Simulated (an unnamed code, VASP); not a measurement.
B2Sb3Os: VASP beside the unnamed code

INCAR

```
PREC = Accurate
ENCUT = 520
EDIFF = 1E-6
ISMEAR = 0
SIGMA = 0.1
LREAL = False
LASPH = True
NELM = 80
ALGO = Normal
ISIF = 2
LWAVE = False
LCHARG = False
GGA = PE
NBANDS = 24
```

File KPOINTS:

```
Automatic mesh
0
Gamma
  6 6 2
```

File POSCAR:

```
B2Sb3Os
1.0
    3.7034584600      0.0000000000      0.0000000000
    0.0000000000      3.7034584600      0.0000000000
    0.0000000000      0.0000000000      8.1241725000
B Sb Os
2 3 1
Direct
    0.0000000000      0.5000000000      0.7372320300
    0.5000000000      0.0000000000      0.2627679700
    0.5000000000      0.5000000000      0.0000000000
    0.0000000000      0.5000000000      0.3774000100
    0.5000000000      0.0000000000      0.6225999900
    0.0000000000      0.0000000000      0.0000000000
```

Input for the unnamed code:

```yaml
crystal:
  lattice:
    - [3.70345846, 0.0, 0.0]
    - [0.0, 3.70345846, 0.0]
    - [0.0, 0.0, 8.1241725]
  atoms:
    - { symbol: B, position: [0.0, 0.5, 0.73723203] }
    - { symbol: B, position: [0.5, 0.0, 0.26276797] }
    - { symbol: Sb, position: [0.5, 0.5, 0.0] }
    - { symbol: Sb, position: [0.0, 0.5, 0.37740001] }
    - { symbol: Sb, position: [0.5, 0.0, 0.62259999] }
    - { symbol: Os, position: [0.0, 0.0, 0.0] }
basis:
  ecutwfc: 420
kpoints:
  mp_grid: { grid: [6, 6, 2] }
hamiltonian:
  xc: pbe
scf:
  occupations: { method: gaussian, width: 0.1 }
  lower_state_search: "off"
output:
  forces: true
  stress: true
  eigenvalues: true
```

Change from the starting cell: species swapped into the Hf2CuSb3 type (P-4m2, No. 115).

Alike in both runs: task single point; functional PBE; k mesh 6 × 6 × 2; occupations gaussian, width 0.1 eV; no spin polarisation.

|  | VASP | unnamed code |
| --- | --- | --- |
| version | VASP 6.6.1 | unnamed code |
| potentials or method | VASP PAW PBE potentials, release 64 (B, Sb, Os) | scalar-relativistic, plane waves, PAW |
| plane-wave cutoff (eV) | 520 | 420 |
| valence electrons in the cell | 29 | 67 |

```tsv
	VASP	unnamed code	unnamed code less VASP
gap on the k mesh at the Fermi level (eV)	none	none	-
pressure (GPa)	-4.1	-4.0	+0.17
traceless stress, the component that is largest in VASP (GPa)	-5.59	-5.61	-0.026
rms of the force components (eV/Å)	0.388	0.390	+0.0020
```

Atom by atom the forces differ by 0.002 eV/Å (rms over components). A gap of «none» marks a metal or a gap that the smearing closes. VASP's potentials hold 29 valence electrons a cell and the unnamed code's 67, so a difference there can come from the potentials and not from the codes.

The k mesh is coarse, so the values compare programs but aren't converged. Neither program's run includes spin-orbit coupling.

Run times:

- unnamed code: 6.3 s of wall time on 1 thread of an Arm Neoverse V2, started by `dft run input.yaml --threads 1 --pin off --max-ram 2560MiB --backend cpu --events-out ev --progress --plain --runs-dir out`.

Each time is that of a single run on a shared host, so it is rough. A time includes anything else that the run computed. The unnamed code was a development build. These times show the scale of the cost.
